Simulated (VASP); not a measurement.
# TlCl (Pm-3m) in VASP: single point with HSE06

Aim: the single point of TlCl with HSE06.

Program: VASP 6.6.1. These are calculated values, not measurements. Logs are shortened: lines on timing, memory, paths and dates and some standing lists are left out, and cuts for length are marked.

## 1. The cell of the first run

Symmetry: Pm-3m, No. 221, cubic system. Conventional cell: a = 3.834 Å, b = 3.834 Å, c = 3.834 Å, α = 90.00°, β = 90.00°, γ = 90.00°. Within 4.4 Å of Tl (site symmetry m-3m) lie 8 Cl at 3.32 Å and 6 Tl at 3.83 Å. Cl (site symmetry m-3m) has 8 Tl at 3.32 Å and 6 Cl at 3.83 Å within 4.4 Å.

## 2. Single point, HSE06

POSCAR

```
TlCl
1.0
    3.8340000000      0.0000000000      0.0000000000
    0.0000000000      3.8340000000      0.0000000000
    0.0000000000      0.0000000000      3.8340000000
Tl Cl
1 1
Direct
    0.0000000000      0.0000000000      0.0000000000
    0.5000000000      0.5000000000      0.5000000000
```

INCAR.step1

```
ALGO     = Normal         # electronic algorithm
EDIFF    = 1E-5           # SCF threshold, eV
ENCUT    = 400            # plane-wave cutoff, eV
GGA      = PE             # functional
GGA_COMPAT= F            
ISIF     = 2              # what is computed and relaxed
ISMEAR   = -1             # smearing method
LASPH    = T              # aspherical terms in the spheres
LCHARG   = F              # write CHGCAR
LREAL    = F              # projectors in reciprocal space
LWAVE    = T              # write WAVECAR
NBANDS   = 17             # bands
NELM     = 120            # most SCF steps
PREC     = Accurate       # precision mode
SIGMA    = 0.05           # smearing width, eV
```

INCAR.step2

```
ALGO     = Normal         # electronic algorithm
EDIFF    = 1E-6           # SCF threshold, eV
ENCUT    = 400            # plane-wave cutoff, eV
GGA      = PE             # functional
GGA_COMPAT= F            
HFSCREEN = 0.2079         # screening, 1/A
ISIF     = 2              # what is computed and relaxed
ISMEAR   = -1             # smearing method
ISTART   = 1            
LASPH    = T              # aspherical terms in the spheres
LCHARG   = F              # write CHGCAR
LHFCALC  = T              # exact exchange
LREAL    = F              # projectors in reciprocal space
LWAVE    = F              # write WAVECAR
NBANDS   = 17             # bands
NELM     = 120            # most SCF steps
PREC     = Accurate       # precision mode
PRECFOCK = Normal       
SIGMA    = 0.05           # smearing width, eV
```

KPOINTS

```
k-points
0
Gamma
  6 6 6
```

Potentials or basis: VASP PAW PBE potentials, release 64 (Tl_d, Cl).

Command:

```
$ cat potpaw_PBE.64/Tl_d/POTCAR potpaw_PBE.64/Cl/POTCAR > POTCAR
$ cp INCAR.step1 INCAR
$ mpirun -np 1 vasp_std > vasp.out
$ cp INCAR.step2 INCAR
$ mpirun -np 1 vasp_std > vasp.out
```

OUTCAR:

```text
EDIFF = 1E-6
   ENCUT = 400
   GGA = PE
   HFSCREEN = 0.2079
   ISIF = 2
   ISMEAR = -1
   ISTART = 1
   LASPH = T
   LHFCALC = T
   LREAL = F
   NELM = 120
   PREC = Accurate
   PRECFOCK = Normal

 ion  position               nearest neighbor table
   1  0.000  0.000  0.000-   2 3.32   2 3.32   2 3.32   2 3.32   2 3.32   2 3.32   2 3.32   2 3.32

   2  0.500  0.500  0.500-   1 3.32   1 3.32   1 3.32   1 3.32   1 3.32   1 3.32   1 3.32   1 3.32

  LATTYP: Found a simple cubic cell.
 ALAT       =     3.8340000000

  Lattice vectors:

 A1 = (   3.8340000000,   0.0000000000,   0.0000000000)
 A2 = (   0.0000000000,   3.8340000000,   0.0000000000)
 A3 = (   0.0000000000,   0.0000000000,   3.8340000000)

Analysis of symmetry for initial positions (statically):
=====================================================================
 Subroutine PRICEL returns:
 Original cell was already a primitive cell.

 Routine SETGRP: Setting up the symmetry group for a
 simple cubic supercell.

 Subroutine GETGRP returns: Found 48 space group operations
 (whereof 48 operations were pure point group operations)
 out of a pool of 48 trial point group operations.

The static configuration has the point symmetry O_h .

Analysis of symmetry for dynamics (positions and initial velocities):
=====================================================================
 Subroutine PRICEL returns:
 Original cell was already a primitive cell.

 Routine SETGRP: Setting up the symmetry group for a
 simple cubic supercell.

 Subroutine GETGRP returns: Found 48 space group operations
 (whereof 48 operations were pure point group operations)
 out of a pool of 48 trial point group operations.

The dynamic configuration has the point symmetry O_h .

 Subroutine INISYM returns: Found 48 space group operations
 (whereof 48 operations are pure point group operations),
 and found     1 'primitive' translations

----------------------------------------------------------------------------------------

                                     Primitive cell

  volume of cell :      56.3581

  direct lattice vectors                    reciprocal lattice vectors
     3.834000000  0.000000000  0.000000000     0.260824204  0.000000000  0.000000000
     0.000000000  3.834000000  0.000000000     0.000000000  0.260824204  0.000000000
     0.000000000  0.000000000  3.834000000     0.000000000  0.000000000  0.260824204

  length of vectors
     3.834000000  3.834000000  3.834000000     0.260824204  0.260824204  0.260824204

  position of ions in fractional coordinates (direct lattice)
     0.000000000  0.000000000  0.000000000
     0.500000000  0.500000000  0.500000000

  ion indices of the primitive-cell ions
   primitive index   ion index
                 1           1
                 2           2

----------------------------------------------------------------------------------------

 KPOINTS: k-points

Automatic generation of k-mesh.
 Grid dimensions read from file:
 generate k-points for:    6    6    6

 Generating k-lattice:

  Cartesian coordinates                     Fractional coordinates (reciprocal lattice)
     0.043470701  0.000000000  0.000000000     0.166666667  0.000000000  0.000000000
     0.000000000  0.043470701  0.000000000     0.000000000  0.166666667  0.000000000
     0.000000000  0.000000000  0.043470701     0.000000000  0.000000000  0.166666667

  Length of vectors
     0.043470701  0.043470701  0.043470701

  Shift w.r.t. Gamma in fractional coordinates (k-lattice)
     0.000000000  0.000000000  0.000000000

 Subroutine IBZKPT returns following result:
 ===========================================

 Found     20 irreducible k-points:

 Following reciprocal coordinates:
            Coordinates               Weight
  0.000000  0.000000  0.000000      1.000000
  0.166667  0.000000  0.000000      6.000000
  0.333333  0.000000  0.000000      6.000000
  0.500000  0.000000  0.000000      3.000000
  0.166667  0.166667  0.000000     12.000000
  0.333333  0.166667  0.000000     24.000000
[... 12 lines left out ...]
  0.500000  0.500000  0.333333      6.000000
  0.500000  0.500000  0.500000      1.000000
   k-points           NKPTS =     20   k-points in BZ     NKDIM =    216   number of bands    NBANDS=     17
   number of dos      NEDOS =    301   number of ions     NIONS =      2
   total plane-waves  NPLWV =  21952
   dimension x,y,z NGX =    28 NGY =   28 NGZ =   28
   dimension x,y,z NGXF=    56 NGYF=   56 NGZF=   56
   ions per type =               1   1
   NGX,Y,Z   is equivalent  to a cutoff of  12.14, 12.14, 12.14 a.u.
   NGXF,Y,Z  is equivalent  to a cutoff of  24.28, 24.28, 24.28 a.u.
 SYSTEM =  unknown system
   PREC   = accura    normal or accurate (medium, high low for compatibility)
   ISTART =      1    job   : 0-new  1-cont  2-samecut
   ICHARG =      0    charge: 1-file 2-atom 10-const
   ISPIN  =      1    spin polarized calculation?
   LNONCOLLINEAR =      F non collinear calculations
   LSORBIT =      F    spin-orbit coupling
   LASPH  =      T    aspherical Exc in radial PAW
   ENCUT  =  400.0 eV  29.40 Ry    5.42 a.u.   6.25  6.25  6.25*2*pi/ulx,y,z
   NELM   =    120;   NELMIN=  2; NELMDL=  0     # of ELM steps
   EDIFF  = 0.1E-05   stopping-criterion for ELM
   LREAL  =      F    real-space projection
   EDIFFG = 0.1E-04   stopping-criterion for IOM
   NSW    =      0    number of steps for IOM
   IBRION =     -1    ionic relax: 0-MD 1-quasi-New 2-CG
   NFREE  =      0    steps in history (QN), initial steepest desc. (CG)
   ISIF   =      2    stress and relaxation
   ISYM   =      3    0-nonsym 1-usesym 2-fastsym
   POTIM  = 0.5000    time-step for ionic-motion
   TEBEG  =    0.0;   TEEND  =   0.0 temperature during run
   PSTRESS=    0.0 pullay stress
   NELECT =      20.0000    total number of electrons
   NUPDOWN=      -1.0000    fix difference up-down
   EMIN   =  10.00;   EMAX   =-10.00  energy-range for DOS
   EFERMI =   0.00;   METHOD = LEGACY
   ISMEAR =    -1;   SIGMA  =   0.05  broadening in eV -4-tet -1-fermi 0-gaus
   EFERMI_NEDOS =   21; number of points for ismear=-14 and -15
   IALGO  =     38    algorithm
   IMIX   =      1    mixing-type and parameters
     AMIX     =   0.40;   BMIX     =  1.00
     AMIX_MAG =   1.60;   BMIX_MAG =  1.00
  volume/ion in A,a.u.               =      28.18       190.16
  Fermi-wavevector in a.u.,A,eV,Ry     =   1.159043  2.190273 18.277790  1.343380
  Thomas-Fermi vector in A             =   2.295639
   LORBIT       =      0    0 simple, 1 ext, 2 COOP (PROOUT), +10 PAW based schemes
   GGA     = PE    functional components
   LHFCALC =     T    Hartree Fock is set to
   PRECFOCK=normal    Normal, Fast or Accurate (Low or Medium for compatibility)
   ENCUT4O =  -1.0   cutoff for four orbital integrals eV
   NKREDX  =     1    reduce k-point grid by
   NKREDY  =     1    reduce k-point grid by
   NKREDZ  =     1    reduce k-point grid by
   AEXX    =    0.2500 exact exchange contribution
   HFSCREEN=    0.2079 screening length (either q_TF or 0.3 A-1)
   HFSCREENC=   0.2079 screening length for correlation (either q_TF or 0.3 A-1)
   ENCUTFOCK=  -1.0 apply spherical cutoff to Coloumb kernel
   IVDW    =     0    specifies the selected vdW correction
   LEPSILON=     F    determine dielectric tensor
   LRPA    =     F    only Hartree local field effects (RPA)
 non-spin polarized calculation
  energy-cutoff  :      400.00
  volume of cell :       56.36
 maximum number of plane-waves:      1064
 NGX is ok and might be reduce to    28
  NGX = 20; NGY = 20; NGZ = 20

 number of electron      19.9999993 magnetization

 Free energy of the ion-electron system (eV)
  ---------------------------------------------------
  ext. energy  EPLUGINS =         0.00000000
  ---------------------------------------------------
  free energy    TOTEN  =        -7.16839156 eV

  energy without entropy =       -7.16839156  energy(sigma->0) =       -7.16839156

 E-fermi :   3.1453     XC(G=0):  -7.5845

 val. band max:        2.1687410375   @ k =   0.5000   0.0000   0.0000
 cond. band min:       5.0081595230   @ k =   0.5000   0.0000   0.0000
 fundamental gap:      2.8394184855
 Fermi energy:         3.1452720028

 k-point     1 :       0.0000    0.0000    0.0000
  band No.  band energies     occupation
      1     -13.1622      2.00000
      2      -9.0341      2.00000
      3      -9.0341      2.00000
      4      -8.7968      2.00000
      5      -8.7968      2.00000
      6      -8.7968      2.00000
[... 9 lines left out ...]
     16      15.9466      0.00000
     17      17.6990      0.00000

 k-point     2 :       0.1667    0.0000    0.0000
  band No.  band energies     occupation
      1     -13.0980      2.00000
      2      -9.0306      2.00000
      3      -8.9896      2.00000
      4      -8.8177      2.00000
      5      -8.8177      2.00000
      6      -8.7950      2.00000
[... 9 lines left out ...]
     16      17.3189      0.00000
     17      17.4654      0.00000

 k-point     3 :       0.3333    0.0000    0.0000
  band No.  band energies     occupation
      1     -12.9633      2.00000
      2      -9.0237      2.00000
      3      -8.9040      2.00000
      4      -8.8589      2.00000
      5      -8.8589      2.00000
      6      -8.7913      2.00000
[... 9 lines left out ...]
     16      15.5923      0.00000
     17      17.6785      0.00000

 k-point     4 :       0.5000    0.0000    0.0000
  band No.  band energies     occupation
      1     -12.8924      2.00000
      2      -9.0202      2.00000
      3      -8.8791      2.00000
      4      -8.8791      2.00000
      5      -8.8635      2.00000
      6      -8.7895      2.00000
[... 9 lines left out ...]
     16      17.3372      0.00000
     17      17.6710      0.00000

 k-point     5 :       0.1667    0.1667    0.0000
  band No.  band energies     occupation
      1     -13.0416      2.00000
      2      -9.0075      2.00000
      3      -8.9629      2.00000
      4      -8.8309      2.00000
      5      -8.8182      2.00000
      6      -8.8113      2.00000
[... 9 lines left out ...]
     16      15.7535      0.00000
     17      16.3258      0.00000

 k-point     6 :       0.3333    0.1667    0.0000
  band No.  band energies     occupation
      1     -12.9243      2.00000
      2      -8.9938      2.00000
      3      -8.8802      2.00000
      4      -8.8541      2.00000
      5      -8.8540      2.00000
      6      -8.8087      2.00000
[... 9 lines left out ...]
     16      16.0386      0.00000
     17      16.0836      0.00000
[... 201 lines left out ...]
 k-point    17 :       0.3333    0.3333    0.3333
  band No.  band energies     occupation
      1     -12.7124      2.00000
      2      -8.9272      2.00000
      3      -8.9272      2.00000
      4      -8.8472      2.00000
      5      -8.8000      2.00000
      6      -8.8000      2.00000
[... 9 lines left out ...]
     16      14.7886      0.00000
     17      19.6509      0.00000

 k-point    18 :       0.5000    0.3333    0.3333
  band No.  band energies     occupation
      1     -12.6663      2.00000
      2      -8.9546      2.00000
      3      -8.9233      2.00000
      4      -8.8812      2.00000
      5      -8.7982      2.00000
      6      -8.7480      2.00000
[... 9 lines left out ...]
     16      15.5762      0.00000
     17      20.3149      0.00000

 k-point    19 :       0.5000    0.5000    0.3333
  band No.  band energies     occupation
      1     -12.6178      2.00000
      2      -8.9502      2.00000
      3      -8.9502      2.00000
      4      -8.9355      2.00000
      5      -8.7723      2.00000
      6      -8.7189      2.00000
[... 9 lines left out ...]
     16      15.9013      0.00000
     17      20.6118      0.00000

 k-point    20 :       0.5000    0.5000    0.5000
  band No.  band energies     occupation
      1     -12.5619      2.00000
      2      -8.9810      2.00000
      3      -8.9810      2.00000
      4      -8.9810      2.00000
      5      -8.7179      2.00000
      6      -8.7179      2.00000
[... 9 lines left out ...]
     16      16.2547      0.00000
     17      20.6936      0.00000

------------------------ aborting loop because EDIFF is reached ----------------------------------------

  FORCE on cell =-STRESS in cart. coord.  units (eV):
  Direction    XX          YY          ZZ          XY          YZ          ZX
  --------------------------------------------------------------------------------------
  -------------------------------------------------------------------------------------
  Total        0.3018902      0.3018902      0.3018902      0.0000000      0.0000000      0.0000000
  in kB        8.5822924      8.5822924      8.5822924      0.0000000      0.0000000      0.0000000
  external PRESSURE =       8.5822924 kB  Pullay stress =       0.0000000 kB

 VOLUME and BASIS-vectors are now :
 -----------------------------------------------------------------------------
  energy-cutoff  :      400.00
  volume of cell :       56.36
      direct lattice vectors                 reciprocal lattice vectors
     3.834000000  0.000000000  0.000000000     0.260824204  0.000000000  0.000000000
     0.000000000  3.834000000  0.000000000     0.000000000  0.260824204  0.000000000
     0.000000000  0.000000000  3.834000000     0.000000000  0.000000000  0.260824204

 POSITION                                       TOTAL-FORCE (eV/Angst)
 -----------------------------------------------------------------------------------
      0.00000      0.00000      0.00000         0.000000      0.000000      0.000000
      1.91700      1.91700      1.91700         0.000000      0.000000      0.000000
 -----------------------------------------------------------------------------------
    total drift:                               -0.000003     -0.000003     -0.000003

  FREE ENERGIE OF THE ION-ELECTRON SYSTEM (eV)
  ---------------------------------------------------
  free  energy   TOTEN  =        -7.1683915615 eV

  energy  without entropy=       -7.1683915614  energy(sigma->0) =       -7.16839156
```

It took 35 min on 1 thread of AMD EPYC 7R13 (Zen 3), shared host; peak memory 0.25 GiB.

Results:

```yaml
Free_energy: -7.1684 eV
Pressure: 0.9 GPa
Band_gap_on_the_k_mesh: 2.84 eV
```

Caveat: the PAW data sets were made with another functional, which shifts forces and pressure a little; spin-orbit coupling is left out, which moves the levels of the heavy elements. A k mesh can miss the band edges.
